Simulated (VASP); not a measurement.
The system is Si5S.

```
Si S
1.0
     4.59960    0.00000    0.00000
    -2.29980    3.98337    0.00000
     0.00000    0.00000    4.96943
Si S
5 1
Cartesian
  0.0000 2.6556 2.4847
  2.2998 1.3278 2.4847
  0.0000 2.6556 0.0000
  2.2998 1.3278 0.0000
  0.0000 0.0000 0.0000
  0.0000 0.0000 2.4847
```

The cell was generated, and may not be a known phase.

```yaml
Program: VASP 6.6.1
Task: relaxation of cell and atoms
Functional: PBE
Potentials_or_basis: VASP PAW PBE potentials, release 64 (Si, S)
Cutoff: 600 eV
k_mesh: 12 × 12 × 8
Occupations: gaussian, width 0.1 eV
Spin: no spin polarisation
```

At the start: pressure 0.9 GPa; volume 15.17 Å³/atom.

Question: Where does the relaxation end?

Answer: Over 5 steps the energy falls by 4.8 meV/atom and the volume is 15.31 Å³/atom (+0.9 %); space group P6/mmm (No. 191, to 0.1 Å) before and after.

The path:
```
step  energy change (eV)  largest force (eV/Å)  pressure (GPa)  volume (Å³)
   1              0.0000                0.0000            0.87        91.05
   2             -0.0288                0.0000           -0.18        92.12
   3             -0.0288                0.0000           -0.18        92.12
   4             -0.0288                0.0000           -0.16        92.10
   5             -0.0289                0.0000            0.06        91.88
```

Final structure:
```
Si S
1.0
     4.65182    0.00000    0.00000
    -2.32591    4.02860    0.00000
     0.00000    0.00000    4.90287
Si S
5 1
Cartesian
  0.0000 2.6857 2.4514
  2.3259 1.3429 2.4514
  0.0000 2.6857 0.0000
  2.3259 1.3429 4.9029
  0.0000 0.0000 4.9029
  0.0000 0.0000 2.4514
```

The PBE cell relaxation behind this (6 atoms in its input) took 2.5 min of wall time on one MPI rank of Intel Xeon 6975P-C (Granite Rapids). Launch command: `mpirun -np 1 vasp_std > vasp.out`. The host was shared with other jobs, which can slow a run.
